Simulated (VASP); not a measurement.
# CaI (P-6m2) in VASP: notebook, part 2 of 2

VASP 6.6.1. Earlier steps stand in the parts before.

### Step 3. Single point, PBE+D4

This run uses another cell than the first one, of 35.89 Å³/atom.

The input, INCAR:

```
SYSTEM = CaI
ALGO = Normal
EDIFF = 1E-6
ENCUT = 500
GGA = PE
GGA_COMPAT = .FALSE.
ISIF = 2
ISMEAR = -1
IVDW = 13
LASPH = .TRUE.
LCHARG = .FALSE.
LREAL = .FALSE.
LWAVE = .FALSE.
NBANDS = 16
NELM = 120
PREC = Accurate
SIGMA = 0.05
```

The input, KPOINTS:

```
k-points
0
G
  8 8 6
  0 0 0
```

The input, POSCAR:

```
CaI
1.0
    4.2192681483      0.0000000000      0.0000000000
   -2.1096340741      3.6539939462      0.0000000000
    0.0000000000      0.0000000000      4.6561792552
Ca I
1 1
Direct
    0.0000000000      0.0000000000      0.5000000000
    0.6666666667      0.3333333333      0.0000000000
```

Potentials or basis: VASP PAW PBE potentials, release 64 (Ca_sv, I).

Run with:

```sh
cat potpaw_PBE.64/Ca_sv/POTCAR potpaw_PBE.64/I/POTCAR > POTCAR
mpirun -np 1 vasp_std > vasp.out
```

OUTCAR:

```text
SYSTEM = CaI
   EDIFF = 1E-6
   ENCUT = 500
   GGA = PE
   ISIF = 2
   ISMEAR = -1
   IVDW = 13
   LASPH = .TRUE.
   LREAL = .FALSE.
   NELM = 120
   PREC = Accurate

 ion  position               nearest neighbor table
   1  0.000  0.000  0.500-   2 3.37   2 3.37   2 3.37   2 3.37   2 3.37   2 3.37
   2  0.667  0.333  0.000-   1 3.37   1 3.37   1 3.37   1 3.37   1 3.37   1 3.37

  LATTYP: Found a hexagonal cell.
 ALAT       =     4.2192681483
 C/A-ratio  =     1.1035513960

  Lattice vectors:

 A1 = (   4.2192681483,   0.0000000000,   0.0000000000)
 A2 = (  -2.1096340741,   3.6539939462,   0.0000000000)
 A3 = (   0.0000000000,   0.0000000000,   4.6561792552)

Analysis of symmetry for initial positions (statically):
=====================================================================
 Subroutine PRICEL returns:
 Original cell was already a primitive cell.

 Routine SETGRP: Setting up the symmetry group for a
 hexagonal supercell.

 Subroutine GETGRP returns: Found 12 space group operations
 (whereof 12 operations were pure point group operations)
 out of a pool of 24 trial point group operations.

The static configuration has the point symmetry D_3h.

Analysis of symmetry for dynamics (positions and initial velocities):
=====================================================================
 Subroutine PRICEL returns:
 Original cell was already a primitive cell.

 Routine SETGRP: Setting up the symmetry group for a
 hexagonal supercell.

 Subroutine GETGRP returns: Found 12 space group operations
 (whereof 12 operations were pure point group operations)
 out of a pool of 24 trial point group operations.

The dynamic configuration has the point symmetry D_3h.

 Subroutine INISYM returns: Found 12 space group operations
 (whereof 12 operations are pure point group operations),
 and found     1 'primitive' translations

----------------------------------------------------------------------------------------
[... 112 lines left out ...]
     AMIX     =   0.40;   BMIX     =  1.00
     AMIX_MAG =   1.60;   BMIX_MAG =  1.00
  volume/ion in A,a.u.               =      35.89       242.22
  Fermi-wavevector in a.u.,A,eV,Ry     =   1.012853  1.914014 13.957815  1.025870
  Thomas-Fermi vector in A             =   2.145987
   LORBIT       =      0    0 simple, 1 ext, 2 COOP (PROOUT), +10 PAW based schemes
   GGA     = PE    functional components
   LHFCALC =     F    Hartree Fock is set to
   AEXX    =    0.0000 exact exchange contribution
   IVDW    =    13    specifies the selected vdW correction
   LEPSILON=     F    determine dielectric tensor
   LRPA    =     F    only Hartree local field effects (RPA)
 non-spin polarized calculation
  energy-cutoff  :      500.00
  volume of cell :       71.79
 maximum number of plane-waves:      1847
 NGX is ok and might be reduce to    32

 number of electron      17.0000000 magnetization

 Free energy of the ion-electron system (eV)
  ---------------------------------------------------
  ext. energy  EPLUGINS =         0.00000000
  ---------------------------------------------------
  free energy    TOTEN  =        -5.39514666 eV

  energy without entropy =       -5.37406577  energy(sigma->0) =       -5.38460621

 E-fermi :   5.2058     XC(G=0):  -8.4865

 val. band max:        5.1995737923   @ k =   0.5000   0.0000   0.1667
 cond. band min:       5.2171696840   @ k =   0.2500   0.1250   0.3333
 fundamental gap:      0.0175958917
 Fermi energy:         5.2058072102

 k-point     1 :       0.0000    0.0000    0.0000
  band No.  band energies     occupation
      1     -37.3984      2.00000
      2     -18.4498      2.00000
      3     -18.3599      2.00000
      4     -18.3599      2.00000
      5      -9.7707      2.00000
      6       0.4650      2.00000
[... 433 lines left out ...]
      3     -18.4034      2.00000
      4     -18.3694      2.00000
      5      -9.3557      2.00000
      6      -0.4802      2.00000
[... 8 lines left out ...]
     15       9.1490      0.00000
     16      10.1625      0.00000

 [... further k-points ...]

------------------------ aborting loop because EDIFF is reached ----------------------------------------

  DFT-D4 for vdW energy calculation

  Edisp (eV):   -0.59380

  FORCE on cell =-STRESS in cart. coord.  units (eV):
  Direction    XX          YY          ZZ          XY          YZ          ZX
  --------------------------------------------------------------------------------------
  -------------------------------------------------------------------------------------
  Total      -1.13880    -1.13880    -0.88179    -0.00000     0.00000     0.00000
  in kB     -25.41703   -25.41704   -19.68072    -0.00000     0.00000     0.00000
  external pressure =      -23.50 kB  Pullay stress =        0.00 kB

 VOLUME and BASIS-vectors are now :
 -----------------------------------------------------------------------------
  energy-cutoff  :      500.00
  volume of cell :       71.79
      direct lattice vectors                 reciprocal lattice vectors
     4.219268148  0.000000000  0.000000000     0.237007928  0.136836570  0.000000000
    -2.109634074  3.653993946  0.000000000     0.000000000  0.273673141  0.000000000
     0.000000000  0.000000000  4.656179255     0.000000000  0.000000000  0.214768364

 POSITION                                       TOTAL-FORCE (eV/Angst)
 -----------------------------------------------------------------------------------
      0.00000      0.00000      2.32809        -0.000000      0.000000      0.000000
      2.10963      1.21800      0.00000         0.000000     -0.000000      0.000000
 -----------------------------------------------------------------------------------
    total drift:                               -0.000000     -0.000002      0.000000

  FREE ENERGIE OF THE ION-ELECTRON SYSTEM (eV)
  ---------------------------------------------------
  free  energy   TOTEN  =        -5.9889516300 eV

  energy  without entropy=       -5.9678707414  energy(sigma->0) =       -5.97841119
```

OSZICAR:

```text
N       E                     dE             d eps       ncg     rms          rms(c)
DAV:   1     0.115201224728E+03    0.11520E+03   -0.74678E+03  1280   0.875E+02
DAV:   2     0.160656265746E+01   -0.11359E+03   -0.10929E+03  1656   0.233E+02
DAV:   3    -0.529418951834E+01   -0.69008E+01   -0.68473E+01  2400   0.486E+01
DAV:   4    -0.541568943547E+01   -0.12150E+00   -0.12133E+00  1448   0.632E+00
DAV:   5    -0.541947944841E+01   -0.37900E-02   -0.37898E-02  2088   0.895E-01    0.430E+00
DAV:   6    -0.539061399768E+01    0.28865E-01   -0.72272E-02  1640   0.201E+00    0.273E+00
DAV:   7    -0.539607605593E+01   -0.54621E-02   -0.58548E-02  1648   0.200E+00    0.336E-01
DAV:   8    -0.539500679834E+01    0.10693E-02   -0.68518E-03  1576   0.689E-01    0.734E-02
DAV:   9    -0.539512836114E+01   -0.12156E-03   -0.55310E-04  1928   0.154E-01    0.372E-02
DAV:  10    -0.539514316406E+01   -0.14803E-04   -0.53241E-05  1480   0.568E-02    0.105E-02
DAV:  11    -0.539514635802E+01   -0.31940E-05   -0.85662E-06  1704   0.234E-02    0.338E-03
DAV:  12    -0.539514665812E+01   -0.30010E-06   -0.86536E-07   952   0.543E-03
   1 F= -.59889516E+01 E0= -.59784112E+01  d E =-.210809E-01
```

Wall time 35 s (1 thread of Intel Xeon 8481C, shared host); peak memory 0.21 GiB.

Results:

```yaml
Free_energy: -5.9890 eV
Pressure: -2.4 GPa
Band_gap_on_the_k_mesh: zero (an odd number of electrons rules out a gap without spin polarisation)
Dispersion_energy_per_atom: -0.297 eV
```

Stress tensor (GPa, compression positive):
```
-2.54  0.00  0.00
 0.00 -2.54  0.00
 0.00  0.00 -1.97
```

Caveat: spin-orbit coupling is left out, which moves the levels of the heavy elements; an odd number of electrons without spin polarisation forces a metal; a magnetic or distorted state may lie lower.

The gap in the log of VASP goes by the Fermi energy; the results here count the filled bands.